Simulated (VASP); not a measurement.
Input of a VASP 6.6.1 run:

INCAR

```
PREC = Accurate
ENCUT = 500
EDIFF = 1E-8
ISMEAR = 0
SIGMA = 0.01
LREAL = False
LASPH = True
NELM = 120
ALGO = Normal
ISIF = 2
LWAVE = False
LCHARG = False
GGA = CA
NBANDS = 16
IBRION = 8
NSW = 1
LEPSILON = True
GGA_COMPAT = False
```

The input KPOINTS:

```
Automatic mesh
0
Gamma
  10 10 10
```

POSCAR

```
InP
1.0
    0.0000000000      2.9135472027      2.9135472027
    2.9135472027      0.0000000000      2.9135472027
    2.9135472027      2.9135472027      0.0000000000
In P
1 1
Direct
    0.0000000000      0.0000000000      0.0000000000
    0.2500000000      0.2500000000      0.2500000000
```

Potentials or basis: VASP PAW LDA potentials, release 64 (In_d, P).

Run with:

```console
$ cat potpaw_LDA.64/In_d/POTCAR potpaw_LDA.64/P/POTCAR > POTCAR
$ mpirun -np 1 vasp_std > vasp.out
```

Estimate the electronic dielectric tensor (diagonal).

14.34.

Predict the Born charges (mean of the diagonal).

In +2.52; P -2.52 e.

Estimate the highest phonon frequency at Γ, LO-TO splitting left out.

303 cm⁻¹.

Electronic dielectric tensor:
```
14.34  0.00  0.00
 0.00 14.34  0.00
 0.00  0.00 14.34
```

Timing: the LDA phonon run behind this took 32 min of wall time on one MPI rank of AMD EPYC (Zen 3). The host was shared, so the time is rough.
